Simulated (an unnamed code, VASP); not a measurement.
**One calculation of SnO, two programs**

```
CELL_PARAMETERS angstrom
3.81295 0.00000 0.00000
0.00000 6.56073 0.00000
0.00000 0.00000 3.89416
ATOMIC_POSITIONS crystal
Sn 0.00000 0.23379 0.52617
Sn 0.50000 0.76621 0.02617
O 0.00000 0.88536 0.72383
O 0.50000 0.11464 0.22383
```

Change from the starting cell: strain +0.1500 x Voigt [1, 1, 0, 0, 0, 0], atoms carried along.

Alike in both runs: task single point; functional PBEsol; k mesh 8 × 6 × 8; occupations gaussian, width 0.05 eV; no spin polarisation.

```csv
,VASP,unnamed code
version,VASP 6.6.1,unnamed code
potentials or method,"VASP PAW PBE potentials, release 64 (Sn_d, O)","scalar-relativistic, plane waves, PAW"
plane-wave cutoff (eV),520,420
valence electrons in the cell,40,40
```

```tsv
	VASP	unnamed code	unnamed code less VASP
gap on the k mesh at the Fermi level (eV)	1.32	1.32	+0.004
least direct gap on the mesh (eV)	1.87	1.87	+0.001
pressure (GPa)	-14.4	-14.4	0.00
traceless stress, the component that is largest in VASP (GPa)	5.53	5.58	+0.048
rms of the force components (eV/Å)	1.237	1.249	+0.0125
```

VASP's potentials were made for PBE, not for PBEsol. Atom by atom the forces differ by 0.014 eV/Å (rms over components). With one functional, cell and mesh, what is left measures potentials, basis and numerics.
